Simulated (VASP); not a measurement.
WSe2, 6 atoms in the cell. The cell holds a slab with vacuum, 6 atoms: a = 3.244 Å, b = 3.244 Å, c = 24.456 Å, α = 90.00°, β = 90.00°, γ = 120.00°.  This cell differs from its parent crystal: layers slid over each other.

| Item | Value |
| --- | --- |
| Program | VASP 6.6.1 |
| Task | single point |
| Functional | PBE |
| Dispersion | D3(BJ) |
| Potentials or basis | VASP PAW PBE potentials, release 64 (W_sv, Se) |
| Cutoff | 400 eV |
| k mesh | 12 × 12 × 1 |
| Occupations | gaussian, width 0.1 eV |
| Spin | no spin polarisation |
| Dipole correction | yes |
| Further INCAR settings | ALGO = Normal; EDIFF = 1e-06; NBANDS = 35; NELMDL = -8 |

Potentials or basis: VASP PAW PBE potentials, release 64 (W_sv, Se).

Launch:

```console
$ cat potpaw_PBE.64/W_sv/POTCAR potpaw_PBE.64/Se/POTCAR > POTCAR
$ mpirun -np 1 vasp_std > vasp.out
```

Hardware: 1 thread of Intel Xeon 8481C, on a shared host.

**Question.** Estimate the wall time of this run.

**Answer.** Wall time 3.1 min on 1 thread of Intel Xeon 8481C, with other jobs on the host, peak memory 0.34 GiB. Counts: scf iterations 25, k points 19.
